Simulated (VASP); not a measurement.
# TeAs2 (I4_1/amd) in VASP: single point with PBE

Aim: the single point of TeAs2 with PBE.

All numbers are computed with VASP 6.6.1; they aren't measurements. Logs are shortened: lines on timing, memory, paths and dates and some standing lists are left out, and cuts for length are marked.

## 1. The cell of the first run

It takes space group I4_1/amd (No. 141, tetragonal). The conventional cell has a = 7.172 Å, b = 7.172 Å, c = 5.930 Å, α = 90.00°, β = 90.00°, γ = 90.00°. Within 3.9 Å of Te (site symmetry -4m2) lie 4 As at 2.86 Å and 4 Te at 3.88 Å. As (site symmetry 2/m) has 2 Te at 2.86 Å and 6 As at 2.94 to 3.59 Å within 3.8 Å.

## 2. Single point, PBE

INCAR

```
SYSTEM = TeAs2
ALGO = Normal ; EDIFF = 1E-6
ENCUT = 500 ; GGA = PE
GGA_COMPAT = .False. ; ISIF = 2
ISMEAR = 0 ; LASPH = .True.
LCHARG = .True. ; LELF = .True.
LREAL = .False. ; LVHAR = .True.
LWAVE = .False. ; NBANDS = 25
NELM = 120 ; PREC = Accurate
SIGMA = 0.01
```

KPOINTS

```
k-points
0
Gamma
  4 4 4
  0 0 0
```

POSCAR

```
TeAs2
1.0
   -3.5858475148      3.5858475148      2.9648188872
    3.5858475148     -3.5858475148      2.9648188872
    3.5858475148      3.5858475148     -2.9648188872
Te As
2 4
Direct
    0.7500000000      0.2500000000      0.5000000000
    0.0000000000      0.0000000000      0.0000000000
    0.3750000000      0.6250000000      0.2500000000
    0.3750000000      0.1250000000      0.7500000000
    0.3750000000      0.6250000000      0.7500000000
    0.8750000000      0.6250000000      0.2500000000
```

Potentials or basis: VASP PAW PBE potentials, release 64 (Te, As).

Started as:

```bash
$ cat potpaw_PBE.64/Te/POTCAR potpaw_PBE.64/As/POTCAR > POTCAR
$ mpirun -np 1 vasp_std > vasp.out
```

OUTCAR:

```text
SYSTEM = TeAs2
   EDIFF = 1E-6
   ENCUT = 500
   GGA = PE
   ISIF = 2
   ISMEAR = 0
   LASPH = .True.
   LREAL = .False.
   NELM = 120
   PREC = Accurate

 ion  position               nearest neighbor table
   1  0.750  0.250  0.500-   5 2.86   4 2.86   6 2.86   3 2.86
   2  0.000  0.000  0.000-   3 2.86   4 2.86   6 2.86   5 2.86
   3  0.375  0.625  0.250-   1 2.86   2 2.86
   4  0.375  0.125  0.750-   1 2.86   2 2.86
   5  0.375  0.625  0.750-   2 2.86   1 2.86
   6  0.875  0.625  0.250-   1 2.86   2 2.86

  LATTYP: Found a body centered tetragonal cell.
 ALAT       =     7.1716950296
 C/A-ratio  =     0.8268112001

  Lattice vectors:

 A1 = (  -3.5858475148,   3.5858475148,   2.9648188872)
 A2 = (   3.5858475148,  -3.5858475148,   2.9648188872)
 A3 = (   3.5858475148,   3.5858475148,  -2.9648188872)

Analysis of symmetry for initial positions (statically):
=====================================================================
 Subroutine PRICEL returns:
 Original cell was already a primitive cell.

 Routine SETGRP: Setting up the symmetry group for a
 body centered tetragonal supercell.

 Subroutine GETGRP returns: Found 16 space group operations
 (whereof  8 operations were pure point group operations)
 out of a pool of 16 trial point group operations.

The static configuration has the point symmetry D_2d.
 The point group associated with its full space group is D_4h.

Analysis of symmetry for dynamics (positions and initial velocities):
=====================================================================
 Subroutine PRICEL returns:
 Original cell was already a primitive cell.

 Routine SETGRP: Setting up the symmetry group for a
 body centered tetragonal supercell.

 Subroutine GETGRP returns: Found 16 space group operations
 (whereof  8 operations were pure point group operations)
 out of a pool of 16 trial point group operations.

The dynamic configuration has the point symmetry D_2d.
 The point group associated with its full space group is D_4h.

 Subroutine INISYM returns: Found 16 space group operations
 (whereof  8 operations are pure point group operations),
 and found     1 'primitive' translations

----------------------------------------------------------------------------------------

                                     Primitive cell

  volume of cell :     152.4902

  direct lattice vectors                    reciprocal lattice vectors
    -3.585847515  3.585847515  2.964818887     0.000000000  0.139437050  0.168644365
     3.585847515 -3.585847515  2.964818887     0.139437050  0.000000000  0.168644365
     3.585847515  3.585847515 -2.964818887     0.139437050  0.139437050  0.000000000

  length of vectors
     5.874245129  5.874245129  5.874245129     0.218823246  0.218823246  0.197193768

  position of ions in fractional coordinates (direct lattice)
     0.750000000  0.250000000  0.500000000
     0.000000000  0.000000000  0.000000000
     0.375000000  0.625000000  0.250000000
     0.375000000  0.125000000  0.750000000
     0.375000000  0.625000000  0.750000000
     0.875000000  0.625000000  0.250000000

  ion indices of the primitive-cell ions
   primitive index   ion index
                 1           1
                 2           2
                 3           3
                 4           4
                 5           5
                 6           6

----------------------------------------------------------------------------------------

 KPOINTS: k-points

Automatic generation of k-mesh.
 Grid dimensions read from file:
 generate k-points for:    4    4    4

 Generating k-lattice:

  Cartesian coordinates                     Fractional coordinates (reciprocal lattice)
     0.000000000  0.034859263  0.042161091     0.250000000  0.000000000 -0.000000000
     0.034859263  0.000000000  0.042161091     0.000000000  0.250000000 -0.000000000
     0.034859263  0.034859263  0.000000000     0.000000000  0.000000000  0.250000000

  Length of vectors
     0.054705811  0.054705811  0.049298442

  Shift w.r.t. Gamma in fractional coordinates (k-lattice)
     0.000000000  0.000000000  0.000000000

 Subroutine IBZKPT returns following result:
 ===========================================

 Found     13 irreducible k-points:

 Following reciprocal coordinates:
            Coordinates               Weight
  0.000000  0.000000  0.000000      1.000000
  0.250000  0.000000  0.000000      8.000000
  0.500000  0.000000  0.000000      4.000000
  0.250000  0.250000  0.000000      8.000000
  0.500000  0.250000 -0.000000     16.000000
 -0.250000  0.250000  0.000000      4.000000
  0.500000  0.500000  0.000000      2.000000
  0.250000  0.250000  0.250000      2.000000
 -0.250000  0.250000  0.250000      4.000000
  0.500000  0.500000  0.250000      4.000000
 -0.250000  0.500000  0.250000      8.000000
 -0.250000 -0.250000  0.250000      2.000000
  0.500000  0.500000  0.500000      1.000000
   k-points           NKPTS =     13   k-points in BZ     NKDIM =     13   number of bands    NBANDS=     25
   number of dos      NEDOS =    301   number of ions     NIONS =      6
   total plane-waves  NPLWV = 110592
   dimension x,y,z NGX =    48 NGY =   48 NGZ =   48
   dimension x,y,z NGXF=    96 NGYF=   96 NGZF=   96
   ions per type =               2   4
   NGX,Y,Z   is equivalent  to a cutoff of  13.58, 13.58, 13.58 a.u.
   NGXF,Y,Z  is equivalent  to a cutoff of  27.17, 27.17, 27.17 a.u.
 SYSTEM =  TeAs2
   PREC   = accura    normal or accurate (medium, high low for compatibility)
   ISTART =      0    job   : 0-new  1-cont  2-samecut
   ICHARG =      2    charge: 1-file 2-atom 10-const
   ISPIN  =      1    spin polarized calculation?
   LNONCOLLINEAR =      F non collinear calculations
   LSORBIT =      F    spin-orbit coupling
   LASPH  =      T    aspherical Exc in radial PAW
   ENCUT  =  500.0 eV  36.75 Ry    6.06 a.u.  10.71 10.71 10.71*2*pi/ulx,y,z
   NELM   =    120;   NELMIN=  2; NELMDL= -5     # of ELM steps
   EDIFF  = 0.1E-05   stopping-criterion for ELM
   LREAL  =      F    real-space projection
   EDIFFG = 0.1E-04   stopping-criterion for IOM
   NSW    =      0    number of steps for IOM
   IBRION =     -1    ionic relax: 0-MD 1-quasi-New 2-CG
   NFREE  =      0    steps in history (QN), initial steepest desc. (CG)
   ISIF   =      2    stress and relaxation
   ISYM   =      2    0-nonsym 1-usesym 2-fastsym
   POTIM  = 0.5000    time-step for ionic-motion
   TEBEG  =    0.0;   TEEND  =   0.0 temperature during run
   PSTRESS=    0.0 pullay stress
   NELECT =      32.0000    total number of electrons
   NUPDOWN=      -1.0000    fix difference up-down
   EMIN   =  10.00;   EMAX   =-10.00  energy-range for DOS
   EFERMI =   0.00;   METHOD = LEGACY
   ISMEAR =     0;   SIGMA  =   0.01  broadening in eV -4-tet -1-fermi 0-gaus
   EFERMI_NEDOS =   21; number of points for ismear=-14 and -15
   IALGO  =     38    algorithm
   IMIX   =      4    mixing-type and parameters
     AMIX     =   0.40;   BMIX     =  1.00
     AMIX_MAG =   1.60;   BMIX_MAG =  1.00
  volume/ion in A,a.u.               =      25.42       171.51
  Fermi-wavevector in a.u.,A,eV,Ry     =   0.972846  1.838413 12.876960  0.946430
  Thomas-Fermi vector in A             =   2.103178
   LORBIT       =      0    0 simple, 1 ext, 2 COOP (PROOUT), +10 PAW based schemes
   GGA     = PE    functional components
   LHFCALC =     F    Hartree Fock is set to
   AEXX    =    0.0000 exact exchange contribution
   IVDW    =     0    specifies the selected vdW correction
   LEPSILON=     F    determine dielectric tensor
   LRPA    =     F    only Hartree local field effects (RPA)
 non-spin polarized calculation
 Gauss-broadening in eV      SIGMA  =   0.01
  energy-cutoff  :      500.00
  volume of cell :      152.49
 maximum number of plane-waves:      3902
 NGX is ok and might be reduce to    48

 number of electron      31.9999997 magnetization

 Free energy of the ion-electron system (eV)
  ---------------------------------------------------
  ext. energy  EPLUGINS =         0.00000000
  ---------------------------------------------------
  free energy    TOTEN  =       -23.57318225 eV

  energy without entropy =      -23.57262050  energy(sigma->0) =      -23.57290137

 E-fermi :   5.3343     XC(G=0):  -9.7459

 val. band max:        5.2731024413   @ k =   0.5000   0.5000   0.2500
 cond. band min:       5.3390601646   @ k =  -0.2500   0.5000   0.2500
 fundamental gap:      0.0659577233
 Fermi energy:         5.3342908018

 k-point     1 :       0.0000    0.0000    0.0000
  band No.  band energies     occupation
      1      -8.4218      2.00000
      2      -5.5090      2.00000
      3      -4.7064      2.00000
      4      -4.7064      2.00000
      5      -4.0344      2.00000
      6      -3.4471      2.00000
[... 17 lines left out ...]
     24      10.2153      0.00000
     25      10.7099      0.00000

 k-point     2 :       0.2500    0.0000    0.0000
  band No.  band energies     occupation
      1      -8.0344      2.00000
      2      -5.9107      2.00000
      3      -5.2825      2.00000
      4      -4.7978      2.00000
      5      -4.4579      2.00000
      6      -3.1059      2.00000
[... 17 lines left out ...]
     24      10.0160      0.00000
     25      10.4547      0.00000

 k-point     3 :       0.5000    0.0000    0.0000
  band No.  band energies     occupation
      1      -6.9952      2.00000
      2      -6.8597      2.00000
      3      -6.0511      2.00000
      4      -4.8826      2.00000
      5      -4.7197      2.00000
      6      -2.4523      2.00000
[... 244 lines left out ...]
 k-point    12 :      -0.2500   -0.2500    0.2500
  band No.  band energies     occupation
      1      -7.4500      2.00000
      2      -6.3430      2.00000
      3      -5.7412      2.00000
      4      -4.8940      2.00000
      5      -4.8940      2.00000
      6      -2.8679      2.00000
[... 17 lines left out ...]
     24       8.6006      0.00000
     25      10.5540      0.00000

 k-point    13 :       0.5000    0.5000    0.5000
  band No.  band energies     occupation
      1      -6.8447      2.00000
      2      -6.8447      2.00000
      3      -5.1846      2.00000
      4      -5.1846      2.00000
      5      -4.6782      2.00000
      6      -4.6782      2.00000
[... 17 lines left out ...]
     24       8.7559      0.00000
     25      11.6786      0.00000

------------------------ aborting loop because EDIFF is reached ----------------------------------------

  FORCE on cell =-STRESS in cart. coord.  units (eV):
  Direction    XX          YY          ZZ          XY          YZ          ZX
  --------------------------------------------------------------------------------------
  -------------------------------------------------------------------------------------
  Total       -2.1550789     -2.1550789     -3.6587009      0.0000000      0.0000000      0.0000000
  in kB      -22.6428950    -22.6428950    -38.4410905      0.0000000      0.0000000      0.0000000
  external PRESSURE =     -27.9089602 kB  Pullay stress =       0.0000000 kB

 VOLUME and BASIS-vectors are now :
 -----------------------------------------------------------------------------
  energy-cutoff  :      500.00
  volume of cell :      152.49
      direct lattice vectors                 reciprocal lattice vectors
    -3.585847515  3.585847515  2.964818887     0.000000000  0.139437050  0.168644365
     3.585847515 -3.585847515  2.964818887     0.139437050  0.000000000  0.168644365
     3.585847515  3.585847515 -2.964818887     0.139437050  0.139437050  0.000000000

 POSITION                                       TOTAL-FORCE (eV/Angst)
 -----------------------------------------------------------------------------------
      0.00000      3.58585      1.48241        -0.000000      0.000000     -0.000000
      0.00000      0.00000      0.00000        -0.000000     -0.000000      0.000000
      1.79292     -0.00000      2.22361         0.000000     -0.000000      0.000000
      1.79292      3.58585     -0.74120         0.000000     -0.000000      0.000000
      3.58585      1.79292      0.74120         0.000000     -0.000000      0.000000
      0.00000      1.79292      3.70602         0.000000     -0.000000      0.000000
 -----------------------------------------------------------------------------------
    total drift:                                0.000000     -0.000000      0.000000

  FREE ENERGIE OF THE ION-ELECTRON SYSTEM (eV)
  ---------------------------------------------------
  free  energy   TOTEN  =       -23.5731822514 eV

  energy  without entropy=      -23.5726204965  energy(sigma->0) =      -23.57290137
```

Run time: 80 s. Hardware: 1 thread of Intel Xeon 8481C, shared host; peak memory 0.32 GiB.

Results:

- Free energy: -23.5732 eV
- Pressure: -2.8 GPa
- Band gap on the k mesh: zero (bands 16 and 17 overlap by 0.41 eV)

Caveat: spin-orbit coupling is left out, which moves the levels of the heavy elements.

The gap in the log of VASP goes by the Fermi energy; the results here count the filled bands.